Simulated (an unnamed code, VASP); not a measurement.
# Two plane-wave programs on AlNi3

File INCAR:

```
SYSTEM = AlNi3
PREC = Accurate
ENCUT = 520
EDIFF = 1E-6
ISMEAR = 0
SIGMA = 0.15
LREAL = .FALSE.
LASPH = .TRUE.
NELM = 60
ALGO = Fast
ISIF = 2
LWAVE = .FALSE.
LCHARG = .FALSE.
GGA = PS
NBANDS = 24
```

KPOINTS

```
regular mesh
0
G
  14 14 14
  0 0 0
```

Contents of POSCAR:

```
AlNi3
1.0
    0.0668853482      2.7711447112      2.7711447112
    2.7711447112      0.0668853482      2.7711447112
    2.7711447112      2.7711447112      0.0668853482
Al Ni
1 3
Direct
    0.5000000000      0.5000000000      0.5000000000
    0.2500000000      0.2500000000      0.2500000000
    0.0000000000      0.0000000000      0.0000000000
    0.7500000000      0.7500000000      0.7500000000
```

Input for the unnamed code:

```yaml
crystal:
  lattice:
    - [0.0668853482, 2.7711447112, 2.7711447112]
    - [2.7711447112, 0.0668853482, 2.7711447112]
    - [2.7711447112, 2.7711447112, 0.0668853482]
  atoms:
    - { symbol: Al, position: [0.5, 0.5, 0.5] }
    - { symbol: Ni, position: [0.25, 0.25, 0.25] }
    - { symbol: Ni, position: [0.0, 0.0, 0.0] }
    - { symbol: Ni, position: [0.75, 0.75, 0.75] }
basis:
  ecutwfc: 520.0
kpoints:
  mp_grid: { grid: [14, 14, 14] }
hamiltonian:
  xc: pbesol
  pseudopotentials: { kind: paw, paw: { folder: soft_1 } }
scf:
  occupations: { method: gaussian, width: 0.15 }
output:
  forces: true
  stress: true
  eigenvalues: true
```

Alike in both runs: task single point; functional PBEsol; k mesh 14 × 14 × 14; occupations gaussian, width 0.15 eV; no spin polarisation.

```csv
,VASP,unnamed code
version,VASP 6.6.1,unnamed code
potentials or method,"VASP PAW PBE potentials, release 64 (Al, Ni)","scalar-relativistic, plane waves, PAW"
plane-wave cutoff (eV),520,520
valence electrons in the cell,33,57
```

The unnamed code gave:

* gap on the k mesh at the Fermi level (eV): none
* pressure (GPa): 15.8
* traceless stress, the component that is largest in VASP (GPa): -4.31
* rms of the force components (eV/Å): 0.023

Problem. Estimate VASP's values.

Solution. gap on the k mesh at the Fermi level (eV): none; pressure (GPa): 15.8; traceless stress, the component that is largest in VASP (GPa): -4.28; rms of the force components (eV/Å): 0.021.

VASP's potentials were made for PBE, not for PBEsol, and the unnamed code warns of the same on its side. Atom by atom the forces differ by 0.002 eV/Å (rms over components). A gap of «none» marks a metal or a gap that the smearing closes. VASP's potentials hold 33 valence electrons a cell and the unnamed code's 57, so a difference there can come from the potentials and not from the codes.

How long it took:

|  | unnamed code | VASP |
| --- | --- | --- |
| wall time | 8.2 s | not given |
| run on | 4 threads | 1 core |
| processor | AMD EPYC 7R43 (Zen 3) | Intel Xeon Platinum 8488C (Sapphire Rapids) |
| launch command | `dft run input.yaml --threads 4 --pin off --max-ram 8192MiB --backend cpu --events-out ev --progress --plain --runs-dir out` | `mpirun -np 1 vasp_std > vasp.out` |

Each run was timed once on a host shared with other jobs, which can slow it. A run may also have computed things that aren't shown. The unnamed code was a development build. These times show the scale of the cost.
